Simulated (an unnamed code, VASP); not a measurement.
# MgBeS3 in VASP and in the unnamed code

```
Mg Be S
1.0
     3.74591    0.00000    0.00000
    -1.87296    3.24406    0.00000
     0.00000    0.00000    7.45882
Mg Be S
1 1 3
Direct
  0.66667 0.33333 0.20897
  0.33333 0.66667 0.64499
  0.33333 0.66667 0.37918
  0.00000 0.00000 0.02011
  0.00000 0.00000 0.73675
```

Alike in both runs: task relaxation of cell and atoms; functional PBE; k mesh 12 × 12 × 4; no spin polarisation.

|  | VASP | unnamed code |
| --- | --- | --- |
| version | VASP 6.6.1 | unnamed code |
| potentials or method | VASP PAW PBE potentials, release 64 (Mg, Be, S) | scalar-relativistic, plane waves, PAW |
| plane-wave cutoff (eV) | 600 | 420 |
| occupations | gaussian, width 0.01 eV | fixed |
| valence electrons in the cell | 22 | 30 |

|  | VASP | unnamed code | unnamed code less VASP |
| --- | --- | --- | --- |
| gap on the k mesh at the Fermi level, each at its own relaxed structure (eV) | 1.49 | 1.44 | -0.051 |
| relaxed volume (Å³/atom) | 18.10 | 18.13 | +0.037 |
| relaxed length of the cell vector where the two differ most in proportion (Å) | 7.454 | 7.459 | +0.0056 |

VASP's potentials hold 22 valence electrons a cell and the unnamed code's 30, so a difference there can come from the potentials and not from the codes.

Run times:

- unnamed code: 15 s of wall time on 3 threads of an Intel Xeon Platinum 8488C (Sapphire Rapids), started by `dft run input.yaml --threads 3 --pin off --max-ram 7680MiB --backend cpu --events-out ev --progress --plain --runs-dir out`.

Each time is that of a single run on a shared host, so it is rough. The unnamed code's time covers its whole relaxation, of 4 steps. The unnamed code was a development build. These times show the scale of the cost.
